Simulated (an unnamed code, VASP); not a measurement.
## K2TeBr6: VASP beside the unnamed code

```xyz
9
Lattice="0.0000 5.4168 5.4168 5.4168 0.0000 5.4168 5.4168 5.4168 0.0000" Properties=species:S:1:pos:R:3 pbc="T T T"
K     2.7084    2.7084    2.7084
K     8.1252    8.1252    8.1252
Te    0.0000    0.0000    0.0000
Br    2.7131    5.4168    5.4168
Br    5.4168    2.7131    5.4168
Br    8.1206    5.4168    5.4168
Br    5.4168    8.1206    5.4168
Br    5.4168    5.4168    2.7131
Br    5.4168    5.4168    8.1206
```

Alike in both runs: functional r2SCAN; k mesh 6 × 6 × 6; occupations fermi-dirac, width 0.02 eV; no spin polarisation.

The unnamed code relaxed the structure, and its values are those at the end. VASP's run is a single point on that final structure, the one shown.

```csv
,VASP,unnamed code
version,VASP 6.6.1,unnamed code
potentials or method,"VASP PAW PBE potentials, release 64 (K_sv, Te, Br)",PAW plane waves
plane-wave cutoff (eV),520,500
valence electrons in the cell,66,76
```

|  | VASP | unnamed code | unnamed code less VASP |
| --- | --- | --- | --- |
| gap on the k mesh at the Fermi level (eV) | 2.13 | 2.13 | -0.003 |
| pressure (GPa) | -0.3 | -0.2 | +0.05 |
| rms of the force components (eV/Å) | 0.006 | 0.000 | -0.0061 |

VASP's potentials were made for PBE, not for r2SCAN. VASP's potentials hold 66 valence electrons a cell and the unnamed code's 76, so a difference there can come from the potentials and not from the codes. The unnamed code's warnings: stress scf threshold loose.

Neither program's run includes spin-orbit coupling.

How long it took:

- unnamed code: 14 s of wall time on 4 threads of an AMD EPYC 9R45 (Zen 5), started by `dft run input.yaml --threads 4 --pin off --max-ram 10240MiB --backend cpu --events-out ev --progress --plain --runs-dir out`.

Each time is that of a single run on a shared host, so it is rough. The unnamed code's time covers its whole relaxation, of 3 steps. The unnamed code was a development build. These times show the scale of the cost.
